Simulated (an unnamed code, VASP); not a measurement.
**TiTe2: VASP beside the unnamed code**

Contents of INCAR:

```
SYSTEM = TiTe2
ALGO = Normal ; EDIFF = 1E-7
EDIFFG = -0.001 ; ENCUT = 600
GGA = PE ; IBRION = 2
ISIF = 3 ; ISMEAR = -1
IVDW = 12 ; LASPH = .TRUE.
LCHARG = .FALSE. ; LREAL = .FALSE.
LWAVE = .FALSE. ; NELM = 60
NSW = 80 ; PREC = Accurate
SIGMA = 0.15
```

KPOINTS

```
k-points
0
G
  15 15 8
  0 0 0
```

File POSCAR:

```
TiTe2
1.0
    3.6969232723      0.0000000000      0.0000000000
   -1.8484616362      3.2016294697      0.0000000000
    0.0000000000      0.0000000000      6.3839776855
Ti Te
1 2
Direct
    0.0000000000      0.0000000000      0.0000000000
    0.6666666667      0.3333333333      0.2710898069
    0.3333333333      0.6666666667      0.7289101931
```

Input for the unnamed code:

```yaml
crystal:
  lattice:
    - [3.6969232723, 0.0, 0.0]
    - [-1.8484616362, 3.2016294697, 0.0]
    - [0.0, 0.0, 6.3839776855]
  atoms:
    - { symbol: Ti, position: [0.0, 0.0, 0.0] }
    - { symbol: Te, position: [0.6666666667, 0.3333333333, 0.2710898069] }
    - { symbol: Te, position: [0.3333333333, 0.6666666667, 0.7289101931] }
basis:
  ecutwfc: 600.0
kpoints:
  mp_grid: { grid: [15, 15, 8] }
hamiltonian:
  xc: pbe
  dispersion: d3bj
scf:
  occupations: { method: fermi_dirac, width: 0.15 }
output:
  forces: true
  stress: true
  eigenvalues: true
relax:
  adjacent_minimum: "off"
  f_tol: 0.001
  max_steps: 60
  cell: { stress_tol: 0.01 }
```

Alike in both runs: task relaxation of cell and atoms; functional PBE; dispersion D3(BJ); k mesh 15 × 15 × 8; occupations fermi-dirac, width 0.15 eV; no spin polarisation.

```csv
,VASP,unnamed code
version,VASP 6.6.1,unnamed code
potentials or method,"VASP PAW PBE potentials, release 64 (Ti_sv, Te)","scalar-relativistic, plane waves, PAW"
plane-wave cutoff (eV),600,600
valence electrons in the cell,24,44
```

|  | VASP | unnamed code | unnamed code less VASP |
| --- | --- | --- | --- |
| gap on the k mesh at the Fermi level, each at its own relaxed structure (eV) | none | none | - |
| relaxed volume (Å³/atom) | 25.17 | 25.21 | +0.040 |
| relaxed length of the cell vector where the two differ most in proportion (Å) | 6.383 | 6.389 | +0.0057 |

A gap of «none» marks a metal or a gap that the smearing closes. VASP's potentials hold 24 valence electrons a cell and the unnamed code's 44, so a difference there can come from the potentials and not from the codes.

Neither program's run includes spin-orbit coupling.

Time and hardware:

- unnamed code: 175 s of wall time on 1 thread of an Arm Neoverse V2, started by `dft run input.yaml --threads 1 --pin off --max-ram 3072MiB --backend cpu --events-out ev --progress --plain --runs-dir out`.

Each run was timed once on a shared host, so it is rough. The unnamed code's time covers its whole relaxation, of 5 steps. The unnamed code was a development build.
